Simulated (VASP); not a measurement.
# YTlO2 (R-3m) in VASP: notebook

YTlO2 is run at these levels: LDA; tasks: single point.

Everything below comes from runs of VASP 6.6.1. Logs are shortened: lines on timing, memory, paths and dates and some standing lists are left out, and cuts for length are marked.

**1. The cell of the first run**

The structure is trigonal, space group R-3m (No. 166). The conventional cell has a = 3.512 Å, b = 3.512 Å, c = 21.208 Å, α = 90.00°, β = 90.00°, γ = 120.00°. Y (site symmetry -3m) has 6 O at 2.37 Å within 3.1 Å. Within 4.1 Å of Tl (site symmetry -3m) lie 6 O at 3.08 Å and 6 Tl at 3.51 Å and 6 Y at 4.08 Å. Within 3.2 Å of O (site symmetry 3m) lie 3 Y at 2.37 Å and 3 Tl at 3.08 Å and 3 O at 3.18 Å.

**2. Single point, LDA (strain +0.0875 x Voigt [0, 0, 1, 0, 0, 0])**

File INCAR:

```
SYSTEM = YTlO2
PREC = Accurate
ENCUT = 520
EDIFF = 1E-6
ISMEAR = 0
SIGMA = 0.05
LREAL = .FALSE.
LASPH = .TRUE.
NELM = 100
ALGO = Normal
ISIF = 2
LWAVE = .FALSE.
LCHARG = .FALSE.
NBANDS = 26
```

File KPOINTS:

```
Automatic mesh
0
G
  9 9 9
  0 0 0
```

File POSCAR:

```
YTlO2
1.0
    1.7562310296      1.0139604577      7.0693647495
   -1.7562310296      1.0139604577      7.0693647495
    0.0000000000     -2.0279209154      7.0693647495
Y Tl O
1 1 2
Direct
    0.5000000000      0.5000000000      0.5000000000
    0.0000000000      0.0000000000      0.0000000000
    0.7756830000      0.7756830000      0.7756830000
    0.2243170000      0.2243170000      0.2243170000
```

Potentials or basis: VASP PAW LDA potentials, release 64 (Y_sv, Tl_d, O).

Command:

```bash
cat potpaw_LDA.64/Y_sv/POTCAR potpaw_LDA.64/Tl_d/POTCAR potpaw_LDA.64/O/POTCAR > POTCAR
mpirun -np 1 vasp_std > vasp.out
```

OUTCAR:

```text
SYSTEM = YTlO2
   PREC = Accurate
   ENCUT = 520
   EDIFF = 1E-6
   ISMEAR = 0
   LREAL = .FALSE.
   LASPH = .TRUE.
   NELM = 100
   ISIF = 2

 ion  position               nearest neighbor table
   1  0.500  0.500  0.500-   4 2.37   4 2.37   3 2.37   3 2.37   4 2.37   3 2.37   2 4.08   2 4.08
                             2 4.08   2 4.08   2 4.08   2 4.08
   2  0.000  0.000  0.000-   1 4.08   1 4.08   1 4.08   1 4.08   1 4.08   1 4.08
   3  0.776  0.776  0.776-   1 2.37   1 2.37   1 2.37
   4  0.224  0.224  0.224-   1 2.37   1 2.37   1 2.37

  LATTYP: Found a trigonal (rhomboedric) cell.
 ALAT       =     7.3544803488
 COS(alpha) =     0.8859515718

  Lattice vectors:

 A1 = (   1.7562310296,   1.0139604577,   7.0693647495)
 A2 = (  -1.7562310296,   1.0139604577,   7.0693647495)
 A3 = (   0.0000000000,  -2.0279209154,   7.0693647495)

Analysis of symmetry for initial positions (statically):
=====================================================================
 Subroutine PRICEL returns:
 Original cell was already a primitive cell.

 Routine SETGRP: Setting up the symmetry group for a
 trigonal (rhombohedral) supercell.

 Subroutine GETGRP returns: Found 12 space group operations
 (whereof 12 operations were pure point group operations)
 out of a pool of 12 trial point group operations.

The static configuration has the point symmetry D_3d.

Analysis of symmetry for dynamics (positions and initial velocities):
=====================================================================
 Subroutine PRICEL returns:
 Original cell was already a primitive cell.

 Routine SETGRP: Setting up the symmetry group for a
 trigonal (rhombohedral) supercell.

 Subroutine GETGRP returns: Found 12 space group operations
 (whereof 12 operations were pure point group operations)
 out of a pool of 12 trial point group operations.

The dynamic configuration has the point symmetry D_3d.

 Subroutine INISYM returns: Found 12 space group operations
 (whereof 12 operations are pure point group operations),
 and found     1 'primitive' translations

----------------------------------------------------------------------------------------

                                     Primitive cell

  volume of cell :      75.5326

  direct lattice vectors                    reciprocal lattice vectors
     1.756231030  1.013960458  7.069364750     0.284700584  0.164371959  0.047151809
    -1.756231030  1.013960458  7.069364750    -0.284700584  0.164371959  0.047151809
     0.000000000 -2.027920915  7.069364750     0.000000000 -0.328743918  0.047151809

  length of vectors
     7.354480349  7.354480349  7.354480349     0.332108200  0.332108200  0.332108200

  position of ions in fractional coordinates (direct lattice)
     0.500000000  0.500000000  0.500000000
     0.000000000  0.000000000  0.000000000
     0.775683000  0.775683000  0.775683000
     0.224317000  0.224317000  0.224317000

  ion indices of the primitive-cell ions
   primitive index   ion index
                 1           1
                 2           2
                 3           3
                 4           4

----------------------------------------------------------------------------------------

 KPOINTS: Automatic mesh

Automatic generation of k-mesh.
 Grid dimensions read from file:
 generate k-points for:    9    9    9

 Generating k-lattice:

  Cartesian coordinates                     Fractional coordinates (reciprocal lattice)
     0.031633398  0.018263551  0.005239090     0.111111111  0.000000000 -0.000000000
    -0.031633398  0.018263551  0.005239090     0.000000000  0.111111111 -0.000000000
     0.000000000 -0.036527102  0.005239090    -0.000000000 -0.000000000  0.111111111

  Length of vectors
     0.036900911  0.036900911  0.036900911

  Shift w.r.t. Gamma in fractional coordinates (k-lattice)
     0.000000000  0.000000000  0.000000000

 Subroutine IBZKPT returns following result:
 ===========================================

 Found     85 irreducible k-points:

 Following reciprocal coordinates:
            Coordinates               Weight
  0.000000  0.000000  0.000000      1.000000
  0.111111 -0.000000 -0.000000      6.000000
  0.222222  0.000000  0.000000      6.000000
  0.333333 -0.000000  0.000000      6.000000
  0.444444  0.000000  0.000000      6.000000
  0.111111  0.111111 -0.000000      6.000000
[... 16 lines left out ...]
 -0.333333  0.333333  0.000000      6.000000
  0.444444  0.444444  0.000000      6.000000
 [... further k-points ...]
   k-points           NKPTS =     85   k-points in BZ     NKDIM =     85   number of bands    NBANDS=     26
   number of dos      NEDOS =    301   number of ions     NIONS =      4
   total plane-waves  NPLWV = 175616
   dimension x,y,z NGX =    56 NGY =   56 NGZ =   56
   dimension x,y,z NGXF=   112 NGYF=  112 NGZF=  112
   ions per type =               1   1   2
   NGX,Y,Z   is equivalent  to a cutoff of  12.66, 12.66, 12.66 a.u.
   NGXF,Y,Z  is equivalent  to a cutoff of  25.32, 25.32, 25.32 a.u.
 SYSTEM =  YTlO2
   PREC   = accura    normal or accurate (medium, high low for compatibility)
   ISTART =      0    job   : 0-new  1-cont  2-samecut
   ICHARG =      2    charge: 1-file 2-atom 10-const
   ISPIN  =      1    spin polarized calculation?
   LNONCOLLINEAR =      F non collinear calculations
   LSORBIT =      F    spin-orbit coupling
   LASPH  =      T    aspherical Exc in radial PAW
   ENCUT  =  520.0 eV  38.22 Ry    6.18 a.u.  13.67 13.67 13.67*2*pi/ulx,y,z
   NELM   =    100;   NELMIN=  2; NELMDL= -5     # of ELM steps
   EDIFF  = 0.1E-05   stopping-criterion for ELM
   LREAL  =      F    real-space projection
   EDIFFG = 0.1E-04   stopping-criterion for IOM
   NSW    =      0    number of steps for IOM
   IBRION =     -1    ionic relax: 0-MD 1-quasi-New 2-CG
   NFREE  =      0    steps in history (QN), initial steepest desc. (CG)
   ISIF   =      2    stress and relaxation
   ISYM   =      2    0-nonsym 1-usesym 2-fastsym
   POTIM  = 0.5000    time-step for ionic-motion
   TEBEG  =    0.0;   TEEND  =   0.0 temperature during run
   PSTRESS=    0.0 pullay stress
   NELECT =      36.0000    total number of electrons
   NUPDOWN=      -1.0000    fix difference up-down
   EMIN   =  10.00;   EMAX   =-10.00  energy-range for DOS
   EFERMI =   0.00;   METHOD = LEGACY
   ISMEAR =     0;   SIGMA  =   0.05  broadening in eV -4-tet -1-fermi 0-gaus
   EFERMI_NEDOS =   21; number of points for ismear=-14 and -15
   IALGO  =     38    algorithm
   IMIX   =      4    mixing-type and parameters
     AMIX     =   0.40;   BMIX     =  1.00
     AMIX_MAG =   1.60;   BMIX_MAG =  1.00
  volume/ion in A,a.u.               =      18.88       127.43
  Fermi-wavevector in a.u.,A,eV,Ry     =   1.278785  2.416553 22.249489  1.635291
  Thomas-Fermi vector in A             =   2.411308
   LORBIT       =      0    0 simple, 1 ext, 2 COOP (PROOUT), +10 PAW based schemes
   GGA     = CA    functional components
   LHFCALC =     F    Hartree Fock is set to
   AEXX    =    0.0000 exact exchange contribution
   IVDW    =     0    specifies the selected vdW correction
   LEPSILON=     F    determine dielectric tensor
   LRPA    =     F    only Hartree local field effects (RPA)
 non-spin polarized calculation
 Gauss-broadening in eV      SIGMA  =   0.05
  energy-cutoff  :      520.00
  volume of cell :       75.53
 maximum number of plane-waves:      2069
   NGX = 27   NGY = 27   NGZ = 27

 number of electron      36.0000001 magnetization

 Free energy of the ion-electron system (eV)
  ---------------------------------------------------
  ext. energy  EPLUGINS =         0.00000000
  ---------------------------------------------------
  free energy    TOTEN  =       -30.42705810 eV

  energy without entropy =      -30.42705810  energy(sigma->0) =      -30.42705810

 E-fermi :   2.5387     XC(G=0): -10.3930

 val. band max:        2.3230419604   @ k =   0.4444   0.4444   0.4444
 cond. band min:       3.6494902960   @ k =  -0.4444   0.4444   0.0000
 fundamental gap:      1.3264483356
 Fermi energy:         2.5386924700

 k-point     1 :       0.0000    0.0000    0.0000
  band No.  band energies     occupation
      1     -37.6203      2.00000
      2     -18.0950      2.00000
      3     -17.4757      2.00000
      4     -17.4757      2.00000
      5     -13.1526      2.00000
      6     -12.2068      2.00000
[... 18 lines left out ...]
     25      11.0176      0.00000
     26      12.2512      0.00000

 k-point     2 :       0.1111   -0.0000   -0.0000
  band No.  band energies     occupation
      1     -37.6121      2.00000
      2     -18.0586      2.00000
      3     -17.6078      2.00000
      4     -17.4937      2.00000
      5     -13.0175      2.00000
      6     -12.2766      2.00000
[... 18 lines left out ...]
     25      11.0437      0.00000
     26      11.2300      0.00000

 k-point     3 :       0.2222    0.0000    0.0000
  band No.  band energies     occupation
      1     -37.5913      2.00000
      2     -17.9870      2.00000
      3     -17.8869      2.00000
      4     -17.5388      2.00000
      5     -12.7493      2.00000
      6     -12.4100      2.00000
[... 18 lines left out ...]
     25      10.7973      0.00000
     26      11.4470      0.00000

 k-point     4 :       0.3333   -0.0000    0.0000
  band No.  band energies     occupation
      1     -37.5675      2.00000
      2     -18.2338      2.00000
      3     -17.8291      2.00000
      4     -17.5894      2.00000
      5     -12.7769      2.00000
      6     -12.2711      2.00000
[... 18 lines left out ...]
     25      10.2573      0.00000
     26      11.5962      0.00000
[... 496 lines left out ...]
      1     -37.5449      2.00000
      2     -18.2796      2.00000
      3     -17.9000      2.00000
      4     -17.7206      2.00000
      5     -12.6478      2.00000
      6     -12.2769      2.00000
[... 18 lines left out ...]
     25      10.9814      0.00000
     26      11.4765      0.00000

 k-point    23 :      -0.3333    0.3333    0.0000
  band No.  band energies     occupation
      1     -37.5408      2.00000
      2     -18.1226      2.00000
      3     -18.1225      2.00000
      4     -17.7087      2.00000
      5     -12.4482      2.00000
      6     -12.4481      2.00000
[... 18 lines left out ...]
     25      11.1630      0.00000
     26      11.1637      0.00000

 k-point    24 :       0.4444    0.4444    0.0000
  band No.  band energies     occupation
      1     -37.5518      2.00000
      2     -18.4160      2.00000
      3     -17.7481      2.00000
      4     -17.6220      2.00000
      5     -12.9133      2.00000
      6     -12.0787      2.00000
[... 18 lines left out ...]
     25      10.6948      0.00000
     26      11.7254      0.00000

 [... further k-points ...]
[... 5 lines left out ...]
  --------------------------------------------------------------------------------------
  -------------------------------------------------------------------------------------
  Total       -4.9753808     -4.9753808     -8.4003800      0.0000000      0.0000000      0.0000000
  in kB     -105.5364803   -105.5364803   -178.1866697      0.0000000      0.0000000      0.0000000
  external PRESSURE =    -129.7532101 kB  Pullay stress =       0.0000000 kB

 VOLUME and BASIS-vectors are now :
 -----------------------------------------------------------------------------
  energy-cutoff  :      520.00
  volume of cell :       75.53
      direct lattice vectors                 reciprocal lattice vectors
     1.756231030  1.013960458  7.069364750     0.284700584  0.164371959  0.047151809
    -1.756231030  1.013960458  7.069364750    -0.284700584  0.164371959  0.047151809
     0.000000000 -2.027920915  7.069364750     0.000000000 -0.328743918  0.047151809

 POSITION                                       TOTAL-FORCE (eV/Angst)
 -----------------------------------------------------------------------------------
      0.00000      0.00000     10.60405        -0.000000      0.000000      0.000000
      0.00000      0.00000      0.00000         0.000000      0.000000      0.000000
      0.00000      0.00000     16.45076         0.000000      0.000000      0.955163
      0.00000      0.00000      4.75734         0.000000      0.000000     -0.955163
 -----------------------------------------------------------------------------------
    total drift:                                0.000000      0.000000      0.000000

  FREE ENERGIE OF THE ION-ELECTRON SYSTEM (eV)
  ---------------------------------------------------
  free  energy   TOTEN  =       -30.4270580976 eV

  energy  without entropy=      -30.4270580976  energy(sigma->0) =      -30.42705810
```

Wall time 5.5 min (1 thread of Intel Xeon 6975P-C (Granite Rapids), shared host); peak memory 0.46 GiB.

Results:

```yaml
Free_energy: -30.4271 eV
Pressure: -13.0 GPa
Largest_force: 0.955 eV/Å
Band_gap_on_the_k_mesh: 1.33 eV (least direct gap 1.62 eV)
```

Forces in eV/Å, atoms in the order of the input:
```
Y    0.000  0.000  0.000
Tl   0.000  0.000  0.000
O    0.000  0.000  0.955
O    0.000  0.000 -0.955
```

Caveat: the cell differs from its parent crystal (strain +0.0875 x Voigt [0, 0, 1, 0, 0, 0]); the stress differs along the axes, from -18 to -11 GPa; spin-orbit coupling is left out, which moves the levels of the heavy elements. A k mesh can miss the band edges.

**3. Single point, LDA (strain +0.1000 x Voigt [0, 0, 1, 0, 0, 0])**

File INCAR:

```
  ALGO = Normal
  EDIFF = 1E-6
  ENCUT = 520
  ISIF = 2
  ISMEAR = 0
  LASPH = T
  LCHARG = F
  LREAL = F
  LWAVE = F
  NBANDS = 26
  NELM = 100
  PREC = Accurate
  SIGMA = 0.05
```

File KPOINTS:

```
k-points
0
Gamma
  9 9 9
```

File POSCAR:

```
YTlO2
1.0
    1.7562310296      1.0139604577      7.1506218156
   -1.7562310296      1.0139604577      7.1506218156
    0.0000000000     -2.0279209154      7.1506218156
Y Tl O
1 1 2
Direct
    0.5000000000      0.5000000000      0.5000000000
    0.0000000000      0.0000000000      0.0000000000
    0.7756830000      0.7756830000      0.7756830000
    0.2243170000      0.2243170000      0.2243170000
```

Potentials or basis: VASP PAW LDA potentials, release 64 (Y_sv, Tl_d, O).

Command:

```bash
cat potpaw_LDA.64/Y_sv/POTCAR potpaw_LDA.64/Tl_d/POTCAR potpaw_LDA.64/O/POTCAR > POTCAR
mpirun -np 1 vasp_std > vasp.out
```

Run time: 5.1 min. Hardware: 1 thread of Intel Xeon 6975P-C (Granite Rapids), shared host; peak memory 0.47 GiB.

Results (log left out):

| Property | Result |
| --- | --- |
| Free energy | -30.3277 eV |
| Pressure | -13.5 GPa |
| Largest force | 1.047 eV/Å |
| Band gap on the k mesh | 1.27 eV (least direct gap 1.56 eV) |

Forces on the atoms (eV/Å):
```
Y    0.000  0.000  0.000
Tl   0.000  0.000  0.000
O    0.000  0.000  1.047
O    0.000  0.000 -1.047
```

Stress tensor (GPa, compression positive):
```
-10.68   0.00   0.00
  0.00 -10.68   0.00
  0.00   0.00 -19.06
```

Levels at points of the mesh, in eV from the valence-band top:
```
           k point  band 14  band 15  band 16  band 17  band 18  band 19  band 20  band 21  band 22  band 23
(0.00, 0.00, 0.00)    -1.71    -1.71    -1.43    -0.28    -0.28     3.87     5.58     5.60     5.60     6.38
```

Caveat: the cell differs from its parent crystal (strain +0.1000 x Voigt [0, 0, 1, 0, 0, 0]); the stress differs along the axes, from -19 to -11 GPa; spin-orbit coupling is left out, which moves the levels of the heavy elements; forces of over 1 eV/Å act on the atoms, so gaps and moduli don't describe the material at rest. A k mesh can miss the band edges.
